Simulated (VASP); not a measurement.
# BN (P6_3mc) in VASP: further runs

Runs on BN. Level: PBE. Tasks: electric field gradients, elastic constants.

Program: VASP 6.6.1. These are calculated values, not measurements. Logs are shortened: lines on timing, memory, paths and dates and some standing lists are left out, and cuts for length are marked.

**1. The cell of the first run**

It takes space group P6_3mc (No. 186, hexagonal). The conventional cell has a = 2.555 Å, b = 2.555 Å, c = 4.225 Å, α = 90.00°, β = 90.00°, γ = 120.00°. B (site symmetry 3m) has 4 N at 1.57 to 1.58 Å within 2.1 Å. N (site symmetry 3m) has 4 B at 1.57 to 1.58 Å within 2.1 Å.

**2. Electric field gradients, PBE**

File INCAR:

```
SYSTEM = BN
PREC = Accurate
ENCUT = 520
EDIFF = 1E-8
ISMEAR = 0
SIGMA = 0.01
LREAL = .FALSE.
LASPH = .TRUE.
NELM = 120
ALGO = Normal
ISIF = 2
LWAVE = .FALSE.
LCHARG = .FALSE.
GGA = PE
LEFG = .TRUE.
NBANDS = 16
GGA_COMPAT = .FALSE.
```

File KPOINTS:

```
Automatic mesh
0
G
  12 12 6
  0 0 0
```

File POSCAR:

```
BN
1.0
    2.5545414021      0.0000000000      0.0000000000
   -1.2772707011      2.2122977492      0.0000000000
    0.0000000000      0.0000000000      4.2245536550
B N
2 2
Direct
    0.6666666667      0.3333333333      0.9998056378
    0.3333333333      0.6666666667      0.4998056378
    0.6666666667      0.3333333333      0.6251943622
    0.3333333333      0.6666666667      0.1251943622
```

Potentials or basis: VASP PAW PBE potentials, release 64 (B, N).

The run is started by

```console
> cat potpaw_PBE.64/B/POTCAR potpaw_PBE.64/N/POTCAR > POTCAR
> mpirun -np 1 vasp_std > vasp.out
```

OUTCAR:

```text
SYSTEM = BN
   PREC = Accurate
   ENCUT = 520
   EDIFF = 1E-8
   ISMEAR = 0
   LREAL = .FALSE.
   LASPH = .TRUE.
   NELM = 120
   ISIF = 2
   GGA = PE

 ion  position               nearest neighbor table
   1  0.667  0.333  1.000-   4 1.57   4 1.57   4 1.57   3 1.58
   2  0.333  0.667  0.500-   3 1.57   3 1.57   3 1.57   4 1.58
   3  0.667  0.333  0.625-   2 1.57   2 1.57   2 1.57   1 1.58
   4  0.333  0.667  0.125-   1 1.57   1 1.57   1 1.57   2 1.58

  LATTYP: Found a hexagonal cell.
 ALAT       =     2.5545414021
 C/A-ratio  =     1.6537424884

  Lattice vectors:

 A1 = (   2.5545414021,   0.0000000000,   0.0000000000)
 A2 = (  -1.2772707011,   2.2122977492,   0.0000000000)
 A3 = (   0.0000000000,   0.0000000000,   4.2245536550)

Analysis of symmetry for initial positions (statically):
=====================================================================
 Subroutine PRICEL returns:
 Original cell was already a primitive cell.

 Routine SETGRP: Setting up the symmetry group for a
 hexagonal supercell.

 Subroutine GETGRP returns: Found 12 space group operations
 (whereof  6 operations were pure point group operations)
 out of a pool of 24 trial point group operations.

The static configuration has the point symmetry C_3v.
 The point group associated with its full space group is C_6v.

Analysis of symmetry for dynamics (positions and initial velocities):
=====================================================================
 Subroutine PRICEL returns:
 Original cell was already a primitive cell.

 Routine SETGRP: Setting up the symmetry group for a
 hexagonal supercell.

 Subroutine GETGRP returns: Found 12 space group operations
 (whereof  6 operations were pure point group operations)
 out of a pool of 24 trial point group operations.

The dynamic configuration has the point symmetry C_3v.
 The point group associated with its full space group is C_6v.

 Subroutine INISYM returns: Found 12 space group operations
 (whereof  6 operations are pure point group operations),
 and found     1 'primitive' translations

----------------------------------------------------------------------------------------

                                     Primitive cell

  volume of cell :      23.8747

  direct lattice vectors                    reciprocal lattice vectors
     2.554541402  0.000000000  0.000000000     0.391459696  0.226009361  0.000000000
    -1.277270701  2.212297749  0.000000000     0.000000000  0.452018721  0.000000000
     0.000000000  0.000000000  4.224553655     0.000000000  0.000000000  0.236711398

  length of vectors
     2.554541402  2.554541402  4.224553655     0.452018721  0.452018721  0.236711398

  position of ions in fractional coordinates (direct lattice)
     0.666666667  0.333333333  0.999805638
     0.333333333  0.666666667  0.499805638
     0.666666667  0.333333333  0.625194362
     0.333333333  0.666666667  0.125194362

  ion indices of the primitive-cell ions
   primitive index   ion index
                 1           1
                 2           2
                 3           3
                 4           4

----------------------------------------------------------------------------------------

 KPOINTS: Automatic mesh

Automatic generation of k-mesh.
 Grid dimensions read from file:
 generate k-points for:   12   12    6

 Generating k-lattice:

  Cartesian coordinates                     Fractional coordinates (reciprocal lattice)
     0.032621641  0.018834113  0.000000000     0.083333333  0.000000000  0.000000000
     0.000000000  0.037668227  0.000000000     0.000000000  0.083333333  0.000000000
     0.000000000  0.000000000  0.039451900     0.000000000  0.000000000  0.166666667

  Length of vectors
     0.037668227  0.037668227  0.039451900

  Shift w.r.t. Gamma in fractional coordinates (k-lattice)
     0.000000000  0.000000000  0.000000000

 Subroutine IBZKPT returns following result:
 ===========================================

 Found     76 irreducible k-points:

 Following reciprocal coordinates:
            Coordinates               Weight
  0.000000  0.000000  0.000000      1.000000
  0.083333  0.000000  0.000000      6.000000
  0.166667 -0.000000  0.000000      6.000000
  0.250000  0.000000  0.000000      6.000000
  0.333333  0.000000  0.000000      6.000000
  0.416667  0.000000  0.000000      6.000000
[... 16 lines left out ...]
  0.250000  0.000000  0.166667     12.000000
  0.333333  0.000000  0.166667     12.000000
 [... further k-points ...]
   k-points           NKPTS =     76   k-points in BZ     NKDIM =     76   number of bands    NBANDS=     16
   number of dos      NEDOS =    301   number of ions     NIONS =      4
   total plane-waves  NPLWV =  12800
   dimension x,y,z NGX =    20 NGY =   20 NGZ =   32
   dimension x,y,z NGXF=    40 NGYF=   40 NGZF=   64
   ions per type =               2   2
   NGX,Y,Z   is equivalent  to a cutoff of  13.02, 13.02, 12.59 a.u.
   NGXF,Y,Z  is equivalent  to a cutoff of  26.03, 26.03, 25.19 a.u.
 SYSTEM =  BN
   PREC   = accura    normal or accurate (medium, high low for compatibility)
   ISTART =      0    job   : 0-new  1-cont  2-samecut
   ICHARG =      2    charge: 1-file 2-atom 10-const
   ISPIN  =      1    spin polarized calculation?
   LNONCOLLINEAR =      F non collinear calculations
   LSORBIT =      F    spin-orbit coupling
   LASPH  =      T    aspherical Exc in radial PAW
   ENCUT  =  520.0 eV  38.22 Ry    6.18 a.u.   4.75  4.75  7.85*2*pi/ulx,y,z
   NELM   =    120;   NELMIN=  2; NELMDL= -5     # of ELM steps
   EDIFF  = 0.1E-07   stopping-criterion for ELM
   LREAL  =      F    real-space projection
   EDIFFG = 0.1E-06   stopping-criterion for IOM
   NSW    =      0    number of steps for IOM
   IBRION =     -1    ionic relax: 0-MD 1-quasi-New 2-CG
   NFREE  =      0    steps in history (QN), initial steepest desc. (CG)
   ISIF   =      2    stress and relaxation
   ISYM   =      2    0-nonsym 1-usesym 2-fastsym
   POTIM  = 0.5000    time-step for ionic-motion
   TEBEG  =    0.0;   TEEND  =   0.0 temperature during run
   PSTRESS=    0.0 pullay stress
   NELECT =      16.0000    total number of electrons
   NUPDOWN=      -1.0000    fix difference up-down
   EMIN   =  10.00;   EMAX   =-10.00  energy-range for DOS
   EFERMI =   0.00;   METHOD = LEGACY
   ISMEAR =     0;   SIGMA  =   0.01  broadening in eV -4-tet -1-fermi 0-gaus
   EFERMI_NEDOS =   21; number of points for ismear=-14 and -15
   IALGO  =     38    algorithm
   IMIX   =      4    mixing-type and parameters
     AMIX     =   0.40;   BMIX     =  1.00
     AMIX_MAG =   1.60;   BMIX_MAG =  1.00
  volume/ion in A,a.u.               =       5.97        40.28
  Fermi-wavevector in a.u.,A,eV,Ry     =   1.432635  2.707289 27.925202  2.052444
  Thomas-Fermi vector in A             =   2.552241
   LORBIT       =      0    0 simple, 1 ext, 2 COOP (PROOUT), +10 PAW based schemes
   GGA     = PE    functional components
   LHFCALC =     F    Hartree Fock is set to
   AEXX    =    0.0000 exact exchange contribution
   IVDW    =     0    specifies the selected vdW correction
   LEPSILON=     F    determine dielectric tensor
   LRPA    =     F    only Hartree local field effects (RPA)
 non-spin polarized calculation
 Gauss-broadening in eV      SIGMA  =   0.01
  energy-cutoff  :      520.00
  volume of cell :       23.87
 maximum number of plane-waves:       660
 NGX is ok and might be reduce to    20
   NGX =  9   NGY =  9   NGZ = 15

 number of electron      16.0000000 magnetization

 Free energy of the ion-electron system (eV)
  ---------------------------------------------------
  ext. energy  EPLUGINS =         0.00000000
  ---------------------------------------------------
  free energy    TOTEN  =       -34.83273229 eV

  energy without entropy =      -34.83273229  energy(sigma->0) =      -34.83273229

 E-fermi :   7.5252     XC(G=0): -12.7613

 val. band max:        7.4289177497   @ k =   0.0000   0.0000   0.0000
 cond. band min:      12.6391866728   @ k =   0.3333   0.3333   0.0000
 fundamental gap:      5.2102689231
 Fermi energy:         7.5252444243

 k-point     1 :       0.0000    0.0000    0.0000
  band No.  band energies     occupation
      1     -12.8569      2.00000
      2      -8.7495      2.00000
      3      -3.3903      2.00000
      4       5.3260      2.00000
      5       5.3260      2.00000
      6       7.1665      2.00000
[... 8 lines left out ...]
     15      19.2532      0.00000
     16      23.5178      0.00000

 k-point     2 :       0.0833    0.0000    0.0000
  band No.  band energies     occupation
      1     -12.7070      2.00000
      2      -8.6349      2.00000
      3      -3.2415      2.00000
      4       4.6380      2.00000
      5       5.0466      2.00000
      6       6.8559      2.00000
[... 8 lines left out ...]
     15      19.6885      0.00000
     16      23.2950      0.00000

 k-point     3 :       0.1667   -0.0000    0.0000
  band No.  band energies     occupation
      1     -12.2620      2.00000
      2      -8.3068      2.00000
      3      -2.8011      2.00000
      4       2.9855      2.00000
      5       4.3903      2.00000
      6       5.4492      2.00000
[... 8 lines left out ...]
     15      20.8215      0.00000
     16      22.6545      0.00000

 k-point     4 :       0.2500    0.0000    0.0000
  band No.  band energies     occupation
      1     -11.5396      2.00000
      2      -7.8277      2.00000
      3      -2.0900      2.00000
      4       1.0304      2.00000
      5       3.6551      2.00000
      6       3.6929      2.00000
[... 8 lines left out ...]
     15      22.2867      0.00000
     16      22.7224      0.00000
[... 324 lines left out ...]
 k-point    22 :       0.1667   -0.0000    0.1667
  band No.  band energies     occupation
      1     -12.1003      2.00000
      2      -8.8261      2.00000
      3      -2.0198      2.00000
      4       3.1294      2.00000
      5       4.5205      2.00000
      6       5.0114      2.00000
[... 8 lines left out ...]
     15      20.5104      0.00000
     16      22.6196      0.00000

 k-point    23 :       0.2500    0.0000    0.1667
  band No.  band energies     occupation
      1     -11.3829      2.00000
      2      -8.2887      2.00000
      3      -1.4548      2.00000
      4       1.2486      2.00000
      5       3.2622      2.00000
      6       3.7926      2.00000
[... 8 lines left out ...]
     15      21.9554      0.00000
     16      22.7922      0.00000

 k-point    24 :       0.3333    0.0000    0.1667
  band No.  band energies     occupation
      1     -10.4350      2.00000
      2      -7.7133      2.00000
      3      -1.3126      2.00000
      4       0.1264      2.00000
      5       1.4974      2.00000
      6       3.1782      2.00000
[... 8 lines left out ...]
     15      23.3247      0.00000
     16      23.5750      0.00000

 [... further k-points ...]
[... 5 lines left out ...]
  --------------------------------------------------------------------------------------
  -------------------------------------------------------------------------------------
  Total        0.0353363      0.0353363      0.0292273     -0.0000000      0.0000000      0.0000000
  in kB        2.3713452      2.3713452      1.9613778     -0.0000000      0.0000000      0.0000000
  external PRESSURE =       2.2346894 kB  Pullay stress =       0.0000000 kB

 VOLUME and BASIS-vectors are now :
 -----------------------------------------------------------------------------
  energy-cutoff  :      520.00
  volume of cell :       23.87
      direct lattice vectors                 reciprocal lattice vectors
     2.554541402  0.000000000  0.000000000     0.391459696  0.226009361  0.000000000
    -1.277270701  2.212297749  0.000000000     0.000000000  0.452018721  0.000000000
     0.000000000  0.000000000  4.224553655     0.000000000  0.000000000  0.236711398

 POSITION                                       TOTAL-FORCE (eV/Angst)
 -----------------------------------------------------------------------------------
      1.27727      0.73743      4.22373        -0.000000     -0.000000     -0.000971
     -0.00000      1.47487      2.11146         0.000000      0.000000     -0.000971
      1.27727      0.73743      2.64117         0.000000     -0.000000      0.000971
     -0.00000      1.47487      0.52889        -0.000000      0.000000      0.000971
 -----------------------------------------------------------------------------------
    total drift:                                0.000000      0.000000     -0.000000

  FREE ENERGIE OF THE ION-ELECTRON SYSTEM (eV)
  ---------------------------------------------------
  free  energy   TOTEN  =       -34.8327322865 eV

  energy  without entropy=      -34.8327322865  energy(sigma->0) =      -34.83273229

 Electric field gradients (V/A^2)
---------------------------------------------------------------------
 ion       V_xx      V_yy      V_zz      V_xy      V_xz      V_yz
---------------------------------------------------------------------
   1      -0.457    -0.457     0.914    -0.000    -0.000     0.000
   2      -0.457    -0.457     0.914    -0.000     0.000    -0.000
   3      -2.269    -2.270     4.539    -0.001    -0.000     0.000
   4      -2.269    -2.270     4.539    -0.001     0.000    -0.000
---------------------------------------------------------------------

 Electric field gradients after diagonalization (V/A^2)
 (convention: |V_zz| > |V_xx| > |V_yy|)
----------------------------------------------------------------------
 ion       V_xx      V_yy      V_zz     asymmetry (V_yy - V_xx)/ V_zz
----------------------------------------------------------------------
   1      -0.457    -0.457     0.914       0.000
   2      -0.457    -0.457     0.914       0.000
   3      -2.271    -2.268     4.539       0.001
   4      -2.271    -2.268     4.539       0.001
----------------------------------------------------------------------

           NMR quadrupolar parameters

 Cq : quadrupolar parameter    Cq=e*Q*V_zz/h
 eta: asymmetry parameters     (V_yy - V_xx)/ V_zz
 Q  : nuclear electric quadrupole moment in mb (millibarn)
----------------------------------------------------------------------
 ion       Cq(MHz)       eta       Q (mb)
----------------------------------------------------------------------
   1       0.002       0.000       1.000
   2       0.002       0.000       1.000
   3       0.011       0.001       1.000
   4       0.011       0.001       1.000
----------------------------------------------------------------------
```

Wall time 40 s (1 thread of Intel Xeon 8259CL, shared host); peak memory 0.14 GiB.

Results:

| Property | Result |
| --- | --- |
| Free energy | -34.8327 eV |
| Pressure | 0.2 GPa |
| Band gap on the k mesh | 5.21 eV, indirect (least direct gap 8.24 eV) |

Electric field gradients, principal values (V/Å²):
```
atom   least  middle  greatest (by size)
 1 B  -0.457  -0.457               0.914
 2 B  -0.457  -0.457               0.914
 3 N  -2.268  -2.271               4.539
 4 N  -2.268  -2.271               4.539
```

Caveat: without QUAD_EFG the Cq values of the log hold for a quadrupole moment of 1 mb, not for the nuclei. A k mesh can miss the band edges.

**3. Elastic constants, PBE**

This run uses another cell than the first one, of 5.89 Å³/atom, 0.987 times its volume.

File INCAR:

```
PREC = Accurate ; ENCUT = 600
EDIFF = 1E-8 ; ISMEAR = 0
SIGMA = 0.01 ; LREAL = F
LASPH = T ; NELM = 100
ALGO = Normal ; ISIF = 3
LWAVE = F ; LCHARG = F
GGA = PE ; NBANDS = 16
IBRION = 6 ; NFREE = 2
POTIM = 0.015 ; NSW = 1
```

File KPOINTS:

```
regular mesh
0
Gamma
  12 12 6
```

File POSCAR:

```
BN
1.0
    2.5433023928      0.0000000000      0.0000000000
   -1.2716511964      2.2025644816      0.0000000000
    0.0000000000      0.0000000000      4.2063340361
B N
2 2
Direct
    0.6666666667      0.3333333333      0.9997602446
    0.3333333333      0.6666666667      0.4997602446
    0.6666666667      0.3333333333      0.6252397554
    0.3333333333      0.6666666667      0.1252397554
```

Potentials or basis: VASP PAW PBE potentials, release 64 (B, N).

The run is started by

```console
> cat potpaw_PBE.64/B/POTCAR potpaw_PBE.64/N/POTCAR > POTCAR
> mpirun -np 1 vasp_std > vasp.out
```

Run time: 9.4 min. Hardware: 1 thread of Intel Xeon 6975P-C (Granite Rapids), shared host; peak memory 0.4 GiB.

Results (log left out):

| Quantity | Value |
| --- | --- |
| Voigt bulk modulus | 392 GPa |
| Highest phonon frequency at Γ, LO-TO splitting left out | 1121 cm⁻¹ |

Phonon frequencies in cm⁻¹ (negative: imaginary):
```csv
q point,frequencies
"(0.000, 0.000, 0.000)",0 0 0 473 473 962 962 972 1027 1059 1059 1121
```

Elastic tensor in Voigt notation (GPa, in the Cartesian axes of the cell as first typed):
```
 959  144   66    0    0    0
 144  959   66    0    0    0
  66   66 1056    0    0    0
   0    0    0  336    0    0
   0    0    0    0  336    0
   0    0    0    0    0  407
```

Clamped-ion elastic tensor (GPa):
```
 973  132   66    0    0    0
 132  973   66    0    0    0
  66   66 1056    0    0    0
   0    0    0  340    0    0
   0    0    0    0  340    0
   0    0    0    0    0  420
```

Pressure term: the cell is under a pressure of 5.0 GPa, the mean of the first three numbers on OUTCAR's first "in kB" line. That line isn't among those quoted here. By convention, VASP's IBRION = 6 tables give the curvature of the energy in logarithmic strain, while the moduli and stability follow from the slopes of stress against strain. In a stressed cell the two differ by the pressure in the nine constants of the upper-left block (C11, C12, …, C33). So 5.0 GPa was added to those nine, and the others, such as C44, are unchanged. That makes C11 959 GPa in place of 954, and the Voigt bulk modulus 392 GPa in place of 387.

Caveat: the cell is under stress, which shifts elastic constants.
